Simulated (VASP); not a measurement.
# BP (F-43m) in VASP: relaxation of cell and atoms with PBE

Aim: the relaxation of cell and atoms of BP with PBE.

Program: VASP 6.6.1. These are calculated values, not measurements. Logs are shortened: lines on timing, memory, paths and dates and some standing lists are left out, and cuts for length are marked.

## Step 1: The cell of the first run

It takes space group F-43m (No. 216, cubic). Conventional cell: a = 4.548 Å, b = 4.548 Å, c = 4.548 Å, α = 90.00°, β = 90.00°, γ = 90.00°. B (site symmetry -43m) has 4 P at 1.97 Å within 2.6 Å. P (site symmetry -43m) has 4 B at 1.97 Å within 2.6 Å.

## Step 2: Relaxation of cell and atoms, PBE

Input file INCAR:

```
  ALGO = Normal
  EDIFF = 1E-7
  EDIFFG = -0.001
  ENCUT = 500
  GGA = PE
  GGA_COMPAT = False
  IBRION = 2
  ISIF = 3
  ISMEAR = 0
  LASPH = True
  LCHARG = False
  LREAL = False
  LWAVE = False
  NELM = 120
  NELMIN = 4
  NSW = 80
  PREC = Accurate
  SIGMA = 0.01
```

Input file KPOINTS:

```
k-points
0
Gamma
  12 12 12
```

Input file POSCAR:

```
BP
1.0
    0.0000000000      2.2741353607      2.2741353607
    2.2741353607      0.0000000000      2.2741353607
    2.2741353607      2.2741353607      0.0000000000
B P
1 1
Direct
    0.0000000000      0.0000000000      0.0000000000
    0.2500000000      0.2500000000      0.2500000000
```

Potentials or basis: VASP PAW PBE potentials, release 64 (B, P).

Command:

```bash
$ cat potpaw_PBE.64/B/POTCAR potpaw_PBE.64/P/POTCAR > POTCAR
$ mpirun -np 1 vasp_std > vasp.out
```

OUTCAR:

```text
EDIFF = 1E-7
   EDIFFG = -0.001
   ENCUT = 500
   GGA = PE
   IBRION = 2
   ISIF = 3
   ISMEAR = 0
   LASPH = True
   LREAL = False
   NELM = 120
   NELMIN = 4
   NSW = 80
   PREC = Accurate

 ion  position               nearest neighbor table
   1  0.000  0.000  0.000-   2 1.97   2 1.97   2 1.97   2 1.97
   2  0.250  0.250  0.250-   1 1.97   1 1.97   1 1.97   1 1.97

  LATTYP: Found a face centered cubic cell.
 ALAT       =     4.5482707214

  Lattice vectors:

 A1 = (   0.0000000000,   2.2741353607,   2.2741353607)
 A2 = (   2.2741353607,   0.0000000000,   2.2741353607)
 A3 = (   2.2741353607,   2.2741353607,   0.0000000000)

Analysis of symmetry for initial positions (statically):
=====================================================================
 Subroutine PRICEL returns:
 Original cell was already a primitive cell.

 Routine SETGRP: Setting up the symmetry group for a
 face centered cubic supercell.

 Subroutine GETGRP returns: Found 24 space group operations
 (whereof 24 operations were pure point group operations)
 out of a pool of 48 trial point group operations.

The static configuration has the point symmetry T_d .

Analysis of symmetry for dynamics (positions and initial velocities):
=====================================================================
 Subroutine PRICEL returns:
 Original cell was already a primitive cell.

 Routine SETGRP: Setting up the symmetry group for a
 face centered cubic supercell.

 Subroutine GETGRP returns: Found 24 space group operations
 (whereof 24 operations were pure point group operations)
 out of a pool of 48 trial point group operations.

The dynamic configuration has the point symmetry T_d .

 Subroutine INISYM returns: Found 24 space group operations
 (whereof 24 operations are pure point group operations),
 and found     1 'primitive' translations

----------------------------------------------------------------------------------------

                                     Primitive cell

  volume of cell :      23.5223

  direct lattice vectors                    reciprocal lattice vectors
     0.000000000  2.274135361  2.274135361    -0.219863781  0.219863781  0.219863781
     2.274135361  0.000000000  2.274135361     0.219863781 -0.219863781  0.219863781
     2.274135361  2.274135361  0.000000000     0.219863781  0.219863781 -0.219863781

  length of vectors
     3.216113070  3.216113070  3.216113070     0.380815240  0.380815240  0.380815240

  position of ions in fractional coordinates (direct lattice)
     0.000000000  0.000000000  0.000000000
     0.250000000  0.250000000  0.250000000

  ion indices of the primitive-cell ions
   primitive index   ion index
                 1           1
                 2           2

----------------------------------------------------------------------------------------

 KPOINTS: k-points

Automatic generation of k-mesh.
 Grid dimensions read from file:
 generate k-points for:   12   12   12

 Generating k-lattice:

  Cartesian coordinates                     Fractional coordinates (reciprocal lattice)
    -0.018321982  0.018321982  0.018321982     0.083333333  0.000000000  0.000000000
     0.018321982 -0.018321982  0.018321982     0.000000000  0.083333333  0.000000000
     0.018321982  0.018321982 -0.018321982     0.000000000  0.000000000  0.083333333

  Length of vectors
     0.031734603  0.031734603  0.031734603

  Shift w.r.t. Gamma in fractional coordinates (k-lattice)
     0.000000000  0.000000000  0.000000000

 Subroutine IBZKPT returns following result:
 ===========================================

 Found     72 irreducible k-points:

 Following reciprocal coordinates:
            Coordinates               Weight
  0.000000  0.000000  0.000000      1.000000
  0.083333  0.000000  0.000000      8.000000
  0.166667  0.000000  0.000000      8.000000
  0.250000  0.000000  0.000000      8.000000
  0.333333  0.000000  0.000000      8.000000
  0.416667  0.000000  0.000000      8.000000
[... 16 lines left out ...]
  0.500000  0.166667  0.000000     24.000000
 -0.416667  0.166667  0.000000     24.000000
 [... further k-points ...]
   k-points           NKPTS =     72   k-points in BZ     NKDIM =     72   number of bands    NBANDS=      8
   number of dos      NEDOS =    301   number of ions     NIONS =      2
   total plane-waves  NPLWV =  13824
   dimension x,y,z NGX =    24 NGY =   24 NGZ =   24
   dimension x,y,z NGXF=    48 NGYF=   48 NGZF=   48
   ions per type =               1   1
   NGX,Y,Z   is equivalent  to a cutoff of  12.41, 12.41, 12.41 a.u.
   NGXF,Y,Z  is equivalent  to a cutoff of  24.81, 24.81, 24.81 a.u.
 SYSTEM =  unknown system
   PREC   = accura    normal or accurate (medium, high low for compatibility)
   ISTART =      0    job   : 0-new  1-cont  2-samecut
   ICHARG =      2    charge: 1-file 2-atom 10-const
   ISPIN  =      1    spin polarized calculation?
   LNONCOLLINEAR =      F non collinear calculations
   LSORBIT =      F    spin-orbit coupling
   LASPH  =      T    aspherical Exc in radial PAW
   ENCUT  =  500.0 eV  36.75 Ry    6.06 a.u.   5.86  5.86  5.86*2*pi/ulx,y,z
   NELM   =    120;   NELMIN=  4; NELMDL= -5     # of ELM steps
   EDIFF  = 0.1E-06   stopping-criterion for ELM
   LREAL  =      F    real-space projection
   EDIFFG = -.1E-02   stopping-criterion for IOM
   NSW    =     80    number of steps for IOM
   IBRION =      2    ionic relax: 0-MD 1-quasi-New 2-CG
   NFREE  =      1    steps in history (QN), initial steepest desc. (CG)
   ISIF   =      3    stress and relaxation
   ISYM   =      2    0-nonsym 1-usesym 2-fastsym
   POTIM  = 0.5000    time-step for ionic-motion
   TEBEG  =    0.0;   TEEND  =   0.0 temperature during run
   PSTRESS=    0.0 pullay stress
   NELECT =       8.0000    total number of electrons
   NUPDOWN=      -1.0000    fix difference up-down
   EMIN   =  10.00;   EMAX   =-10.00  energy-range for DOS
   EFERMI =   0.00;   METHOD = LEGACY
   ISMEAR =     0;   SIGMA  =   0.01  broadening in eV -4-tet -1-fermi 0-gaus
   EFERMI_NEDOS =   21; number of points for ismear=-14 and -15
   IALGO  =     38    algorithm
   IMIX   =      4    mixing-type and parameters
     AMIX     =   0.40;   BMIX     =  1.00
     AMIX_MAG =   1.60;   BMIX_MAG =  1.00
  volume/ion in A,a.u.               =      11.76        79.37
  Fermi-wavevector in a.u.,A,eV,Ry     =   1.142734  2.159454 17.767048  1.305841
  Thomas-Fermi vector in A             =   2.279431
   LORBIT       =      0    0 simple, 1 ext, 2 COOP (PROOUT), +10 PAW based schemes
   GGA     = PE    functional components
   LHFCALC =     F    Hartree Fock is set to
   AEXX    =    0.0000 exact exchange contribution
   IVDW    =     0    specifies the selected vdW correction
   LEPSILON=     F    determine dielectric tensor
   LRPA    =     F    only Hartree local field effects (RPA)
 conjugate gradient relaxation of ions
 non-spin polarized calculation
 Gauss-broadening in eV      SIGMA  =   0.01
  energy-cutoff  :      500.00
  volume of cell :       23.52
 maximum number of plane-waves:       612
   NGX = 11   NGY = 11   NGZ = 11

--------------------------------------- Ionic step        1  -------------------------------------------

 number of electron       8.0000000 magnetization

 Free energy of the ion-electron system (eV)
  ---------------------------------------------------
  ext. energy  EPLUGINS =         0.00000000
  ---------------------------------------------------
  free energy    TOTEN  =       -12.93083918 eV

  energy without entropy =      -12.93083918  energy(sigma->0) =      -12.93083918

------------------------ aborting loop because EDIFF is reached ----------------------------------------

  FORCE on cell =-STRESS in cart. coord.  units (eV):
  Direction    XX          YY          ZZ          XY          YZ          ZX
  --------------------------------------------------------------------------------------
  -------------------------------------------------------------------------------------
  Total       -0.0298443     -0.0298443     -0.0298443     -0.0000000      0.0000000      0.0000000
  in kB       -2.0327891     -2.0327891     -2.0327891     -0.0000000      0.0000000      0.0000000
  external PRESSURE =      -2.0327891 kB  Pullay stress =       0.0000000 kB
[... 57 lines left out ...]
  energy  without entropy=      -12.9308499255  energy(sigma->0) =      -12.93084993

--------------------------------------- Ionic step        3  -------------------------------------------

 number of electron       8.0000000 magnetization

 Free energy of the ion-electron system (eV)
  ---------------------------------------------------
  ext. energy  EPLUGINS =         0.00000000
  ---------------------------------------------------
  free energy    TOTEN  =       -12.93085894 eV

  energy without entropy =      -12.93085894  energy(sigma->0) =      -12.93085894

 E-fermi :   7.4180     XC(G=0): -10.8837

 val. band max:        7.3679920289   @ k =   0.0000   0.0000   0.0000
 cond. band min:       8.6111874204   @ k =   0.4167   0.4167   0.0000
 fundamental gap:      1.2431953914
 Fermi energy:         7.4179873989

 k-point     1 :       0.0000    0.0000    0.0000
  band No.  band energies     occupation
      1      -8.0436      2.00000
      2       7.3680      2.00000
      3       7.3680      2.00000
      4       7.3680      2.00000
      5      10.7608      0.00000
      6      10.7608      0.00000
      7      10.7608      0.00000
      8      14.6590      0.00000
[... 243 lines left out ...]
 k-point    24 :      -0.4167    0.1667    0.0000
  band No.  band energies     occupation
      1      -4.4146      2.00000
      2      -1.1729      2.00000
      3       3.4786      2.00000
      4       5.0632      2.00000
      5      10.9160      0.00000
      6      13.4777      0.00000
      7      13.6419      0.00000
      8      17.7370      0.00000

 [... further k-points ...]
[... 5 lines left out ...]
  --------------------------------------------------------------------------------------
  -------------------------------------------------------------------------------------
  Total        0.0012363      0.0012363      0.0012363     -0.0000000      0.0000000     -0.0000000
  in kB        0.0843180      0.0843180      0.0843180     -0.0000000      0.0000000     -0.0000000
  external PRESSURE =       0.0843180 kB  Pullay stress =       0.0000000 kB
[... 17 lines left out ...]
  FREE ENERGIE OF THE ION-ELECTRON SYSTEM (eV)
  ---------------------------------------------------
  free  energy   TOTEN  =       -12.9308589395 eV

  energy  without entropy=      -12.9308589395  energy(sigma->0) =      -12.93085894

 reached required accuracy - stopping structural energy minimisation
```

Run time: 16 s. Hardware: 1 thread of Intel Xeon 8481C, shared host; peak memory 0.14 GiB.

Results:

```
Free energy                           : -12.9309 eV
Relaxed volume                        : 11.75 Å³/atom
Relaxed cell                          : a = 3.215 Å, b = 3.215 Å, c = 3.215 Å, α = 60.00°, β = 60.00°, γ = 60.00°
Space group after relaxing (to 0.1 Å) : F-43m (No. 216)
Energy gained by relaxing             : 0.0 meV/atom
Ionic steps                           : 3
Pressure after relaxing               : 0.0 GPa
Band gap on the k mesh                : 1.24 eV (least direct gap 3.39 eV)
```

Final structure:
```
B P
1.0
     0.00000    2.27315    2.27315
     2.27315    0.00000    2.27315
     2.27315    2.27315    0.00000
B P
1 1
Cartesian
  0.0000 0.0000 0.0000
  1.1366 1.1366 1.1366
```

Levels at points of the mesh, in eV from the valence-band top:
```tsv
k point	band 2	band 3	band 4	band 5	band 6	band 7
(0.00, 0.00, 0.00)	0.00	0.00	0.00	3.39	3.39	3.39
(0.50, 0.00, 0.00)	-8.99	-1.75	-1.75	3.75	4.71	4.71
(0.50, 0.50, 0.00)	-8.55	-4.09	-4.09	1.34	1.66	12.07
```

A k mesh can miss the band edges.
